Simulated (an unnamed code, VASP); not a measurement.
# In in VASP and in the unnamed code

```
In
1.0
     3.52180    0.00000    0.00000
    -1.76090    3.04997    0.00000
     0.00000    0.00000   11.43908
In
4
Cartesian
  0.0000 0.0000 0.0000
  0.0000 0.0000 5.7195
  0.0000 2.0333 2.8598
  1.7609 1.0167 8.5793
```

Alike in both runs: task single point; functional revPBE; k mesh 12 × 12 × 4; occupations fermi-dirac, width 0.1 eV; no spin polarisation.

|  | VASP | unnamed code |
| --- | --- | --- |
| version | VASP 6.6.1 | unnamed code |
| potentials or method | VASP PAW PBE potentials, release 64 (In_d) | plane waves (420 eV) with PAW, scalar-relativistic |
| plane-wave cutoff (eV) | 520 | 420 |
| valence electrons in the cell | 52 | 52 |

|  | VASP | unnamed code | unnamed code less VASP |
| --- | --- | --- | --- |
| pressure (GPa) | -2.0 | -2.0 | +0.03 |

VASP's potentials were made for PBE, not for revPBE.

Run times:

|  | VASP | unnamed code |
| --- | --- | --- |
| wall time | not given | 6 s |
| run on | 1 core | 2 threads |
| processor | AMD EPYC 7R13 (Zen 3) | Arm Neoverse V2 |
| launch command | `mpirun -np 1 vasp_std > vasp.out` | not recorded |

Each time is that of a single run on a shared host, so it is rough. A run may also have computed things that aren't shown. The unnamed code was a development build.
